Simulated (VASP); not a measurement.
# Al16N16F (a cell with a defect) in VASP: settings compared

Al16N16F (a cell with a defect) is run at these levels: PBE, LDA; tasks: single point.

Everything below comes from runs of VASP 6.6.1. Logs are shortened: lines on timing, memory, paths and dates and some standing lists are left out, and cuts for length are marked.

### Step 1. The cell of the first run

The cell holds a defect, 33 atoms: a = 6.260 Å, b = 6.260 Å, c = 10.035 Å, α = 90.00°, β = 90.00°, γ = 120.00°.

### Step 2. Single point, PBE

INCAR

```
SYSTEM = Al16N16F
ALGO = Normal ; EDIFF = 1E-6
ENCUT = 520 ; GGA = PE
GGA_COMPAT = .FALSE. ; ISIF = 2
ISMEAR = -1 ; LASPH = .TRUE.
LCHARG = .FALSE. ; LREAL = Auto
LWAVE = .FALSE. ; NBANDS = 90
NELECT = 136.0 ; NELM = 120
PREC = Accurate ; SIGMA = 0.01
```

KPOINTS

```
Automatic mesh
0
Gamma
  1 1 1
  0.25 0.25 0.25
```

POSCAR

```
Al16N16F
1.0
    6.2595139092      0.0000000618      0.0000000000
   -3.1297570081      5.4208980298      0.0000000000
    0.0000000000      0.0000000000     10.0348065900
Al N F
16 16 1
Direct
    0.3268100745      0.1649900630      0.2522548482
    0.1672036058      0.3333108438      0.5012365570
    0.3346209189      0.1679888945      0.7515539448
    0.1687969251      0.3388208160      0.9984002803
    0.3341454425      0.6683675333      0.2467436098
    0.1672495275      0.8352421480      0.5015799151
    0.3346034448      0.6679346800      0.7482718101
    0.1687418207      0.8338034991      0.9986608307
    0.8383179872      0.1641187941      0.2516524681
    0.6678439437      0.3345982930      0.5091333345
    0.8345091515      0.1678589823      0.7515962301
    0.6672161245      0.3353089337      1.0036469967
    0.8375548653      0.6758263335      0.2522587725
    0.6690722551      0.8351766397      0.5012112258
    0.8346534379      0.6679340923      0.7515179870
    0.6635476193      0.8335387867      0.9983618555
    0.3462991301      0.1757793195      0.4501495496
    0.1767090865      0.3490874546      0.1821318103
    0.3327894673      0.1699159788      0.9399713695
    0.1686628779      0.3329735383      0.6914532025
    0.3331243032      0.6691729626      0.4406657448
    0.1749217575      0.8274437231      0.1831526676
    0.3324841790      0.6698724780      0.9338919596
    0.1690314076      0.8336582447      0.6917524712
    0.8277125958      0.1748109330      0.4488339756
    0.6690297017      0.3336471929      0.1927240924
    0.8324191307      0.1697410957      0.9396706021
    0.6690803737      0.3334057394      0.6975421485
    0.8265261265      0.6561248253      0.4501046698
    0.6534511436      0.8260325598      0.1821129089
    0.8326724972      0.6696369419      0.9399293274
    0.6694415337      0.8335641340      0.6914060964
    0.0008137944      0.0017002410      0.3160600166
```

Potentials or basis: VASP PAW PBE potentials, release 64 (Al, N, F).

Command:

```
cat potpaw_PBE.64/Al/POTCAR potpaw_PBE.64/N/POTCAR potpaw_PBE.64/F/POTCAR > POTCAR
mpirun -np 1 vasp_std > vasp.out
```

OUTCAR:

```text
SYSTEM = Al16N16F
   EDIFF = 1E-6
   ENCUT = 520
   GGA = PE
   ISIF = 2
   ISMEAR = -1
   LASPH = .TRUE.
   LREAL = Auto
   NELECT = 136.0
   NELM = 120
   PREC = Accurate

 ion  position               nearest neighbor table
   1  0.327  0.165  0.252-  33 1.88  18 1.95  26 1.95  22 1.96  17 1.99   9 3.06  13 3.06   2 3.07
                             6 3.08  12 3.10   8 3.11   4 3.12   5 3.13   5 3.13  10 3.17  13 3.20
   2  0.167  0.333  0.501-  17 1.90  20 1.91  25 1.92  21 1.92  33 2.59   1 3.07   7 3.07   9 3.07
                             3 3.09  11 3.09   6 3.12  14 3.12  10 3.13  10 3.13   5 3.13  14 3.14
   3  0.335  0.168  0.752-  19 1.89  28 1.89  20 1.89  24 1.91  10 3.03   8 3.07   4 3.08   6 3.09
                             2 3.09  12 3.11  11 3.13   7 3.13  15 3.13  15 3.13  11 3.13   7 3.13
   4  0.169  0.339  0.998-  18 1.84  19 1.90  23 1.91  27 1.92   5 3.07  11 3.07   3 3.08   7 3.08
                            16 3.10   8 3.10   9 3.11   1 3.12  12 3.13  12 3.13   8 3.16  16 3.16
   5  0.334  0.668  0.247-  22 1.84  18 1.85  30 1.85  21 1.95  16 3.07   4 3.07   8 3.07  13 3.13
                             1 3.13   9 3.13   9 3.13   1 3.13  13 3.13   6 3.13  14 3.13   2 3.13
   6  0.167  0.835  0.502-  21 1.90  24 1.91  17 1.92  29 1.92  33 2.59   7 3.07  13 3.07   1 3.08
                            15 3.09   3 3.09   2 3.12  14 3.12  10 3.13  10 3.13   5 3.13  14 3.14
   7  0.335  0.668  0.748-  23 1.86  24 1.88  32 1.90  20 1.90   6 3.07  14 3.07   2 3.07  16 3.08
                             4 3.08   8 3.09  11 3.13  15 3.13   3 3.13   3 3.13  15 3.13  11 3.13
   8  0.169  0.834  0.999-  22 1.85  23 1.89  31 1.91  19 1.92   5 3.07  15 3.07   3 3.07   7 3.09
                            16 3.10   4 3.10   1 3.11  13 3.11  12 3.13  12 3.13   4 3.16  16 3.16
   9  0.838  0.164  0.252-  33 1.88  26 1.93  30 1.96  18 1.97  25 1.98  13 3.05   1 3.06  14 3.07
[... 16 lines left out ...]
  18  0.177  0.349  0.182-   4 1.84   5 1.85   1 1.95   9 1.97
  19  0.333  0.170  0.940-   3 1.89   4 1.90   8 1.92  12 1.92
  20  0.169  0.333  0.691-   3 1.89   7 1.90   2 1.91  11 1.91
  21  0.333  0.669  0.441-   6 1.90   2 1.92  14 1.92   5 1.95
  22  0.175  0.827  0.183-   5 1.84   8 1.85  13 1.96   1 1.96
[... 8 lines left out ...]
  31  0.833  0.670  0.940-  15 1.89  16 1.90   8 1.91  12 1.92
  32  0.669  0.834  0.691-  15 1.89   7 1.90  14 1.91  11 1.91
  33  0.001  0.002  0.316-   9 1.88  13 1.88   1 1.88   2 2.59  14 2.59   6 2.59

  LATTYP: Found a hexagonal cell.
 ALAT       =     6.2595139092
 C/A-ratio  =     1.6031287310

  Lattice vectors:

 A1 = (   6.2595139092,   0.0000000618,   0.0000000000)
 A2 = (  -3.1297570081,   5.4208980298,   0.0000000000)
 A3 = (   0.0000000000,   0.0000000000,  10.0348065900)

Analysis of symmetry for initial positions (statically):
=====================================================================
 Subroutine PRICEL returns:
 Original cell was already a primitive cell.

 Routine SETGRP: Setting up the symmetry group for a
 hexagonal supercell.

 Subroutine GETGRP returns: Found  1 space group operations
 (whereof  1 operations were pure point group operations)
 out of a pool of 24 trial point group operations.

[... 173 lines left out ...]
   EFERMI_NEDOS =   21; number of points for ismear=-14 and -15
   IALGO  =     38    algorithm
   IMIX   =      4    mixing-type and parameters
     AMIX     =   0.40;   BMIX     =  1.00
     AMIX_MAG =   1.60;   BMIX_MAG =  1.00
  volume/ion in A,a.u.               =      10.32        69.63
  Fermi-wavevector in a.u.,A,eV,Ry     =   1.205630  2.278311 19.776675  1.453545
  Thomas-Fermi vector in A             =   2.341321
   LORBIT       =      0    0 simple, 1 ext, 2 COOP (PROOUT), +10 PAW based schemes
   GGA     = PE    functional components
   LHFCALC =     F    Hartree Fock is set to
   AEXX    =    0.0000 exact exchange contribution
   IVDW    =     0    specifies the selected vdW correction
   LEPSILON=     F    determine dielectric tensor
   LRPA    =     F    only Hartree local field effects (RPA)
 non-spin polarized calculation
  energy-cutoff  :      520.00
  volume of cell :      340.50
 maximum number of plane-waves:      9148
 NGX is ok and might be reduce to    48

 number of electron     135.9999988 magnetization

 Free energy of the ion-electron system (eV)
  ---------------------------------------------------
  ext. energy  EPLUGINS =         0.00000000
  ---------------------------------------------------
  free energy    TOTEN  =      -235.30543830 eV

  energy without entropy =     -235.30543830  energy(sigma->0) =     -235.30543830

 E-fermi :   6.3671     XC(G=0): -10.9989

 val. band max:        6.0435528694   @ k =  -0.2500  -0.2500   0.2500
 cond. band min:      11.5346998017   @ k =   0.2500   0.5000   0.2500
 fundamental gap:      5.4911469323
 Fermi energy:         6.3670566637

 k-point     1 :       0.2500    0.2500    0.2500
  band No.  band energies     occupation
      1     -17.8742      2.00000
      2      -8.4684      2.00000
      3      -7.9457      2.00000
      4      -7.8697      2.00000
      5      -7.8037      2.00000
      6      -7.4334      2.00000
[... 487 lines left out ...]
     79      13.1400      0.00000
     80      13.4112      0.00000
 [bands above 80 left out]

------------------------ aborting loop because EDIFF is reached ----------------------------------------

  FORCE on cell =-STRESS in cart. coord.  units (eV):
  Direction    XX          YY          ZZ          XY          YZ          ZX
  --------------------------------------------------------------------------------------
  -------------------------------------------------------------------------------------
  Total       16.6850567     14.8338115     28.6871026     -1.6255362      0.0474009     -0.0998488
  in kB       78.5086328     69.7979201    134.9821726     -7.6486781      0.2230368     -0.4698212
  external PRESSURE =      94.4295752 kB  Pullay stress =       0.0000000 kB

 VOLUME and BASIS-vectors are now :
 -----------------------------------------------------------------------------
  energy-cutoff  :      520.00
  volume of cell :      340.50
      direct lattice vectors                 reciprocal lattice vectors
     6.259513909  0.000000062  0.000000000     0.159756813  0.092235641  0.000000000
    -3.129757008  5.420898030  0.000000000    -0.000000002  0.184471279  0.000000000
     0.000000000  0.000000000 10.034806590     0.000000000  0.000000000  0.099653141

 POSITION                                       TOTAL-FORCE (eV/Angst)
 -----------------------------------------------------------------------------------
      1.52929      0.89439      2.53133         0.101438     -0.050802      0.005167
      0.00343      1.80684      5.02981        -0.128694      0.072021      0.012060
      1.56880      0.91065      7.54170         0.111288     -0.059835      0.010725
     -0.00384      1.83671     10.01875        -0.098760      0.070189     -0.026964
     -0.00024      3.62315      2.47602         0.073320     -0.040576      0.007382
     -1.56720      4.52776      5.03326        -0.142874      0.075533     -0.014541
[... 25 lines left out ...]
      1.58153      4.51867      6.93813        -0.186689      0.110416      0.019492
     -0.00023      0.00922      3.17160         0.020030     -0.010203      0.015904
 -----------------------------------------------------------------------------------
    total drift:                                0.004966      0.017975     -0.001655

  FREE ENERGIE OF THE ION-ELECTRON SYSTEM (eV)
  ---------------------------------------------------
  free  energy   TOTEN  =      -235.3054383006 eV

  energy  without entropy=     -235.3054383006  energy(sigma->0) =     -235.30543830
```

It took 6.7 min on 1 thread of Intel Xeon (Emerald Rapids), shared host; peak memory 0.48 GiB.

What came out:

```yaml
Free_energy: -235.3054 eV
Largest_force: 0.224 eV/Å
```

Forces on the atoms (eV/Å):
```
Al   0.101 -0.051  0.005
Al  -0.129  0.072  0.012
Al   0.111 -0.060  0.011
Al  -0.099  0.070 -0.027
Al   0.073 -0.041  0.007
Al  -0.143  0.076 -0.015
Al   0.123 -0.076  0.002
Al  -0.111  0.063  0.057
Al   0.066 -0.029  0.013
Al  -0.067  0.044  0.000
Al   0.126 -0.075 -0.016
Al  -0.117  0.066  0.014
Al   0.091 -0.073  0.004
Al  -0.131  0.079  0.010
Al   0.111 -0.070  0.012
Al  -0.105  0.048 -0.023
N    0.127 -0.131 -0.064
N   -0.139  0.029  0.062
N    0.181 -0.105 -0.029
N   -0.171  0.111  0.014
N    0.180 -0.097 -0.011
N   -0.063  0.044 -0.126
N    0.171 -0.098  0.000
N   -0.194  0.105 -0.040
N    0.075 -0.053  0.092
N   -0.175  0.095 -0.013
N    0.185 -0.095  0.047
N   -0.179  0.105 -0.012
N    0.191 -0.042 -0.058
N   -0.092  0.089  0.062
N    0.168 -0.099 -0.025
N   -0.187  0.110  0.019
F    0.020 -0.010  0.016
```

Caveat: the k points lie up to 0.58 Å⁻¹ apart; the cell carries a net charge on a neutralising background, which shifts energy and pressure; the cell is charged against a uniform background, so pressure and absolute levels hang on convention.

### Step 3. Single point, PBE

INCAR

```
PREC     = Accurate       # precision mode
ENCUT    = 520            # plane-wave cutoff, eV
EDIFF    = 1E-6           # SCF threshold, eV
ISMEAR   = -1             # smearing method
SIGMA    = 0.01           # smearing width, eV
LREAL    = Auto         
LASPH    = T              # aspherical terms in the spheres
NELM     = 120            # most SCF steps
ALGO     = Normal         # electronic algorithm
ISIF     = 2              # what is computed and relaxed
LWAVE    = F              # write WAVECAR
LCHARG   = F              # write CHGCAR
GGA      = PE             # functional
NBANDS   = 90             # bands
NELECT   = 136.0        
GGA_COMPAT= F
```

KPOINTS is that of step 2.

POSCAR

```
Al16N16F
1.0
    6.2595139100      0.0000000600      0.0000000000
   -3.1297570100      5.4208980300      0.0000000000
    0.0000000000      0.0000000000     10.0348065900
Al N F
16 16 1
Direct
    0.3279579037      0.1646166328      0.2451765241
    0.1661431173      0.3312497265      0.5009139892
    0.3350338285      0.1677404694      0.7528960257
    0.1691402915      0.3379294316      1.0072615660
    0.3349454797      0.6674840515      0.2672143181
    0.1661329285      0.8361142314      0.5006647567
    0.3347203346      0.6676705520      0.7481735630
    0.1686657763      0.8339103530      1.0075456771
    0.8364884466      0.1659391018      0.2463039998
    0.6675295753      0.3347817926      0.4974551283
    0.8345785662      0.1677661053      0.7525418584
    0.6675928251      0.3348769798      1.0009356842
    0.8377238417      0.6743159398      0.2451900770
    0.6710802609      0.8361902280      0.5008992406
    0.8346531042      0.6673501198      0.7528798819
    0.6646061590      0.8332836986      1.0072636587
    0.3322347987      0.1684259647      0.4387508579
    0.1847464837      0.3658246250      0.1989619812
    0.3359389436      0.1709805229      0.9407126999
    0.1678513218      0.3302827281      0.6905809233
    0.3334294576      0.6688194391      0.4532548743
    0.1849807851      0.8175787415      0.1987417477
    0.3328961966      0.6695862862      0.9365026536
    0.1677895308      0.8344973406      0.6903800226
    0.8334341907      0.1689603724      0.4398684679
    0.6688053886      0.3334903091      0.1904801037
    0.8320558827      0.1701229104      0.9407997967
    0.6691079468      0.3332503120      0.6887767032
    0.8336456902      0.6699247855      0.4387472704
    0.6366134031      0.8175195212      0.1989538096
    0.8317047575      0.6665423201      0.9407066210
    0.6720170062      0.8344768588      0.6905506287
    0.0034619558     -0.0011431686      0.1235781665
```

Potentials or basis: VASP PAW PBE potentials, release 64 (Al, N, F).

Command:

```
cat potpaw_PBE.64/Al/POTCAR potpaw_PBE.64/N/POTCAR potpaw_PBE.64/F/POTCAR > POTCAR
mpirun -np 1 vasp_std > vasp.out
```

It took 3.5 min on 1 thread of Intel Xeon (Emerald Rapids), shared host; peak memory 0.48 GiB.

Results (log left out):

- Free energy: -233.7990 eV
- Largest force: 3.615 eV/Å

Forces in eV/Å, atoms in the order of the input:
```
Al   0.138 -0.028  0.195
Al  -0.105  0.084  0.079
Al   0.137 -0.054 -0.011
Al  -0.107 -0.208  0.131
Al   0.066 -0.040  0.173
Al  -0.120  0.062  0.063
Al   0.106 -0.063  0.168
Al  -0.316  0.182  0.132
Al   0.135 -0.083  0.155
Al  -0.150  0.083  0.097
Al   0.086 -0.048  0.040
Al  -0.086  0.049 -0.096
Al   0.097 -0.101  0.190
Al  -0.133  0.048  0.079
Al   0.114 -0.090 -0.008
Al   0.126  0.191  0.135
N    0.190 -0.076  0.120
N   -0.155 -0.361  0.494
N    0.259 -0.018 -0.090
N   -0.171  0.122  0.034
N    0.175 -0.097  0.100
N   -0.268  0.146  0.608
N    0.159 -0.092  0.303
N   -0.166  0.101  0.062
N    0.173 -0.105  0.000
N   -0.213  0.126  0.012
N    0.063 -0.023 -0.083
N   -0.159  0.091 -0.044
N    0.177 -0.117  0.120
N    0.223  0.316  0.500
N    0.131 -0.219 -0.091
N   -0.186  0.088  0.037
F   -0.220  0.133 -3.605
```

Levels at points of the mesh, in eV from the Fermi level:
```
           k point  band 64  band 65  band 66  band 67  band 68  band 69  band 70  band 71  band 72  band 73
(0.25, 0.25, 0.25)    -1.43    -1.24    -1.13    -0.71    -0.33     4.61     5.08     5.23     5.32     5.42
```

Caveat: the k points lie up to 0.58 Å⁻¹ apart; the cell carries a net charge on a neutralising background, which shifts energy and pressure; the cell is charged against a uniform background, so pressure and absolute levels hang on convention.

(Part 1 of 2 ends here.)
